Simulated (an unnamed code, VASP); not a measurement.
# One calculation of ZrO2, two programs

```
Zr O
1.0
     3.60103    0.00000    0.00000
     0.00000    3.60103    0.00000
     0.00000    0.00000    5.22716
Zr O
2 4
Direct
  0.00000 0.00000 0.00000
  0.50000 0.50000 0.50000
  0.00000 0.50000 0.30303
  0.00000 0.50000 0.80303
  0.50000 0.00000 0.69697
  0.50000 0.00000 0.19697
```

Alike in both runs: task single point; functional r2SCAN; k mesh 8 × 8 × 6; non-collinear spin, spin-orbit coupling.

|  | VASP | unnamed code |
| --- | --- | --- |
| version | VASP 6.6.1 | unnamed code |
| potentials or method | VASP PAW PBE potentials, release 64 (Zr_sv, O) | plane waves, PAW |
| plane-wave cutoff (eV) | 660 | 500 |
| occupations | gaussian, width 0.01 eV | fixed |
| valence electrons in the cell | 48 | 48 |

```tsv
	VASP	unnamed code	unnamed code less VASP
pressure (GPa)	0.1	0.0	-0.11
traceless stress, the component that is largest in VASP (GPa)	-0.10	-0.02	+0.079
rms of the force components (eV/Å)	0.009	0.001	-0.0077
```

VASP's potentials were made for PBE, not for r2SCAN. Atom by atom the forces differ by 0.010 eV/Å (rms over components).

Time and hardware:

- unnamed code: 5.1 s of wall time on 1 NVIDIA H100 GPU, with 2 threads of an AMD EPYC 7R13 (Zen 3).

Each run was timed once on a host shared with other jobs, which can slow it. A run may also have computed things that aren't shown. The unnamed code was a development build. These times show the scale of the cost.
